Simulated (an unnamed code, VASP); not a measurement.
Te2Mo in VASP and in the unnamed code

```xyz
6
Lattice="3.5039 0.0000 0.0000 -1.7519 3.0345 0.0000 0.0000 0.0000 24.7677" Properties=species:S:1:pos:R:3 pbc="T T T"
Te    0.0000    2.0230    4.5000
Te    0.0000    2.0230    8.1339
Te   -0.8760    3.5402   11.7639
Te   -0.8760    3.5402   15.3977
Mo    1.7519    1.0115    6.3169
Mo    0.8760    2.5287   13.5808
```

Alike in both runs: task single point; functional PBE; dispersion D3(BJ); k mesh 9 × 9 × 1; occupations gaussian, width 0.05 eV; no spin polarisation.

```csv
,VASP,unnamed code
version,VASP 6.6.1,unnamed code
potentials or method,"VASP PAW PBE potentials, release 64 (Te, Mo_sv)","scalar-relativistic, plane waves, PAW"
plane-wave cutoff (eV),520,420
valence electrons in the cell,52,92
```

```csv
,VASP,unnamed code,unnamed code less VASP
gap on the k mesh at the Fermi level (eV),1.12,1.11,-0.004
least direct gap on the mesh (eV),1.17,1.17,+0.001
rms of the force components (eV/Å),0.026,0.022,-0.0040
```

VASP's potentials hold 52 valence electrons a cell and the unnamed code's 92, so a difference there can come from the potentials and not from the codes.

Spin-orbit coupling is off throughout.

Time and hardware:

|  | VASP | unnamed code |
| --- | --- | --- |
| wall time | not given | 23 s |
| run on | 1 core | 2 threads |
| processor | Intel Xeon 6975P-C (Granite Rapids) | Arm Neoverse V2 |
| launch command | `mpirun -np 1 vasp_std > vasp.out` | `dft run input.yaml --threads 2 --pin off --max-ram 6144MiB --backend cpu --events-out ev --progress --plain --runs-dir out` |

Each time is that of a single run on a host shared with other jobs, which can slow it. A time includes anything else that the run computed. The unnamed code was a development build. These times show the scale of the cost.
